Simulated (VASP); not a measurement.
# N (P6_3/mmc) in VASP: elastic constants with PBEsol

Aim: the elastic constants of N with PBEsol.

All numbers are computed with VASP 6.6.1; they aren't measurements. Logs are shortened: lines on timing, memory, paths and dates and some standing lists are left out, and cuts for length are marked.

**1. The cell of the first run**

The structure is hexagonal, space group P6_3/mmc (No. 194). Conventional cell: a = 2.519 Å, b = 2.519 Å, c = 2.446 Å, α = 90.00°, β = 90.00°, γ = 120.00°. N (site symmetry -6m2) has 14 N at 1.90 to 2.52 Å within 2.6 Å.

**2. Elastic constants, PBEsol**

INCAR reads:

```
  PREC = Accurate
  ENCUT = 600
  EDIFF = 1E-8
  ISMEAR = -5
  SIGMA = 0.05
  LREAL = False
  LASPH = True
  NELM = 100
  ALGO = Normal
  ISIF = 3
  LWAVE = False
  LCHARG = False
  GGA = PS
  IBRION = 6
  NFREE = 2
  POTIM = 0.015
  NSW = 1
```

KPOINTS reads:

```
regular mesh
0
Gamma
  9 9 8
```

POSCAR reads:

```
N
1.0
    2.5194737886      0.0000000000      0.0000000000
   -1.2597368943      2.1819283051      0.0000000000
    0.0000000000      0.0000000000      2.4460020000
N
2
Direct
    0.3333333333      0.6666666667      0.7500000000
    0.6666666667      0.3333333333      0.2500000000
```

Potentials or basis: VASP PAW PBE potentials, release 64 (N).

Started as:

```bash
> cat potpaw_PBE.64/N/POTCAR > POTCAR
> mpirun -np 1 vasp_std > vasp.out
```

OUTCAR:

```text
PREC = Accurate
   ENCUT = 600
   EDIFF = 1E-8
   ISMEAR = -5
   LREAL = False
   LASPH = True
   NELM = 100
   ISIF = 3
   GGA = PS
   IBRION = 6
   NFREE = 2
   POTIM = 0.015
   NSW = 1

 ion  position               nearest neighbor table
   1  0.333  0.667  0.750-
   2  0.667  0.333  0.250-

  LATTYP: Found a hexagonal cell.
 ALAT       =     2.5194737886
 C/A-ratio  =     0.9708384390

  Lattice vectors:

 A1 = (   2.5194737886,   0.0000000000,   0.0000000000)
 A2 = (  -1.2597368943,   2.1819283051,   0.0000000000)
 A3 = (   0.0000000000,   0.0000000000,   2.4460020000)

Analysis of symmetry for initial positions (statically):
=====================================================================
 Subroutine PRICEL returns:
 Original cell was already a primitive cell.

 Routine SETGRP: Setting up the symmetry group for a
 hexagonal supercell.

 Subroutine GETGRP returns: Found 24 space group operations
 (whereof 12 operations were pure point group operations)
 out of a pool of 24 trial point group operations.

The static configuration has the point symmetry D_3d.
 The point group associated with its full space group is D_6h.

Analysis of symmetry for dynamics (positions and initial velocities):
=====================================================================
 Subroutine PRICEL returns:
 Original cell was already a primitive cell.

 Routine SETGRP: Setting up the symmetry group for a
 hexagonal supercell.

 Subroutine GETGRP returns: Found 24 space group operations
 (whereof 12 operations were pure point group operations)
 out of a pool of 24 trial point group operations.
[... 640 lines left out ...]

 [... further k-points ...]

------------------------ aborting loop because EDIFF is reached ----------------------------------------

  FORCE on cell =-STRESS in cart. coord.  units (eV):
  Direction    XX          YY          ZZ          XY          YZ          ZX
  --------------------------------------------------------------------------------------
  -------------------------------------------------------------------------------------
  Total        0.1975361      0.1975361     -0.3547064      0.0000000      0.0000000      0.0000000
  in kB       23.5369331     23.5369331    -42.2641840      0.0000000      0.0000000      0.0000000
  external PRESSURE =       1.6032274 kB  Pullay stress =       0.0000000 kB
[... 17 lines left out ...]
  FREE ENERGIE OF THE ION-ELECTRON SYSTEM (eV)
  ---------------------------------------------------
  free  energy   TOTEN  =       -10.4773810478 eV

  energy  without entropy=      -10.4773810478  energy(sigma->0) =      -10.47738105

 INTERNAL STRAIN TENSORS FROM STRAINED CELLS
 ============================================

 INTERNAL STRAIN TENSOR FOR ION    1 for displacements in x,y,z  (eV/Angst):
          X           Y           Z          XY          YZ          ZX
  --------------------------------------------------------------------------------
  x    -0.00000     0.00000     0.00000    10.82985     0.00000     0.00000
  y    10.81665   -10.86332    -0.00000     0.03635     0.00009    -0.00000
  z     0.00000     0.00000     0.00000     0.00000    -4.14193    -0.00000

 INTERNAL STRAIN TENSORS FROM DISPLACED ATOMS
 ============================================

 INTERNAL STRAIN TENSOR FOR ION    1 for displacements in x,y,z  (eV/Angst):
          X           Y           Z          XY          YZ          ZX
  --------------------------------------------------------------------------------
  x     0.00000     0.00000     0.00000    10.18537     0.00000     0.00000
  y    10.18537   -10.18537     0.00000    -0.00000     0.00000     0.00000
  z     0.00000    -0.00000    -0.00000     0.00000     0.00000     0.00000

 INTERNAL STRAIN TENSOR FOR ION    2 for displacements in x,y,z  (eV/Angst):
          X           Y           Z          XY          YZ          ZX
  --------------------------------------------------------------------------------
  x     0.00000     0.00000     0.00000   -10.18537     0.00000     0.00000
  y   -10.18537    10.18537     0.00000     0.00000     0.00000     0.00000
  z    -0.00000     0.00000     0.00000     0.00000    -0.00000     0.00000

 Eigenvectors and eigenvalues of the dynamical matrix
 ----------------------------------------------------

   1 f  =    0.000000 THz     0.000001 2PiTHz    0.000004 cm-1     0.000000 meV
             X         Y         Z           dx          dy          dz
     -0.000000  1.454619  1.834502    -0.707107    0.000000   -0.000000
      1.259737  0.727309  0.611501    -0.707107    0.000000    0.000000

   2 f  =    0.000000 THz     0.000000 2PiTHz    0.000000 cm-1     0.000000 meV
             X         Y         Z           dx          dy          dz
     -0.000000  1.454619  1.834502    -0.000000   -0.000000   -0.707107
      1.259737  0.727309  0.611501     0.000000    0.000000   -0.707107

   3 f/i=    0.000000 THz     0.000001 2PiTHz    0.000003 cm-1     0.000000 meV
             X         Y         Z           dx          dy          dz
     -0.000000  1.454619  1.834502    -0.000000   -0.707107    0.000000
      1.259737  0.727309  0.611501    -0.000000   -0.707107    0.000000
[... 11 lines left out ...]
   6 f/i=   44.927080 THz   282.285167 2PiTHz 1498.606069 cm-1   185.803388 meV
             X         Y         Z           dx          dy          dz
     -0.000000  1.454619  1.834502    -0.000000   -0.000000   -0.707107
      1.259737  0.727309  0.611501     0.000000    0.000000    0.707107

--------------------------------------------------------------------------------------------------------

 ELASTIC MODULI CONTR FROM IONIC RELAXATION (kBar)
 Direction    XX          YY          ZZ          XY          YZ          ZX
 --------------------------------------------------------------------------------
 XX           0.0000      0.0000      0.0000      0.0000      0.0000      0.0000
 YY           0.0000      0.0000      0.0000      0.0000      0.0000      0.0000
 ZZ           0.0000      0.0000      0.0000      0.0000      0.0000      0.0000
 XY           0.0000      0.0000      0.0000      0.0000      0.0000      0.0000
 YZ           0.0000      0.0000      0.0000      0.0000      0.0000      0.0000
 ZX           0.0000      0.0000      0.0000      0.0000      0.0000      0.0000
 --------------------------------------------------------------------------------

 TOTAL ELASTIC MODULI (kBar)
 Direction    XX          YY          ZZ          XY          YZ          ZX
 --------------------------------------------------------------------------------
 XX        3093.8074   2948.1277   -261.9544      0.0000      0.0000      0.0000
 YY        2948.1277   3093.8074   -261.9544      0.0000      0.0000      0.0000
 ZZ        -261.9544   -261.9544   8253.7847      0.0000     -0.0000      0.0000
 XY          -0.0000      0.0000     -0.0000     72.8399      0.0000      0.0000
 YZ           0.0000      0.0000     -0.0000      0.0000  -2934.9666      0.0000
 ZX           0.0000      0.0000      0.0000      0.0000      0.0000  -2934.9666
 --------------------------------------------------------------------------------
```

Wall time 3.1 min (1 thread of AMD EPYC 7R43 (Zen 3), shared host); peak memory 0.15 GiB.

What came out:

```
Voigt bulk modulus            : 214 GPa
Highest phonon frequency at Γ : 0 cm⁻¹
Most unstable mode            : 1499i cm⁻¹
```

Phonon frequencies in cm⁻¹ (negative: imaginary):
| q point | frequencies |
| --- | --- |
| (0.000, 0.000, 0.000) | -1499 -446 -446 0 0 0 |

Elastic tensor in Voigt notation (GPa, in the Cartesian axes of the cell as first typed):
```
 312  297  -27    0    0    0
 297  312  -27    0    0    0
 -27  -27  820    0    0    0
   0    0    0 -293    0    0
   0    0    0    0 -293    0
   0    0    0    0    0    7
```

Clamped-ion elastic tensor (GPa):
```
 312  297  -27    0    0    0
 297  312  -27    0    0    0
 -27  -27  820    0    0    0
   0    0    0 -293    0    0
   0    0    0    0 -293    0
   0    0    0    0    0    7
```

On the elastic constants: the pressures along x, y and z are 2.4, 2.4 and −4.9 GPa, from OUTCAR's first "in kB" line. That line isn't among those quoted here. With IBRION = 6, VASP's tables follow a convention in which the nine constants of the upper-left block (C11, C12, …, C33) lack the cell's pressure, while stability, moduli and sound speeds follow from the slopes of stress against strain, which include it. So each of those nine had the mean of the pressures along its two axes added, and the others, such as C44, are unchanged. For a stress that isn't hydrostatic this is approximate, and the constants may still be off by about 7.3 GPa. That makes C11 312 GPa in place of 309. The table in the OUTCAR excerpt is as VASP printed it.

Caveat: some modes are imaginary; the elastic tensor has a negative eigenvalue, so either the cell is unstable as it stands or the mesh is too thin; the PAW data sets were made with another functional, which shifts forces and pressure a little.
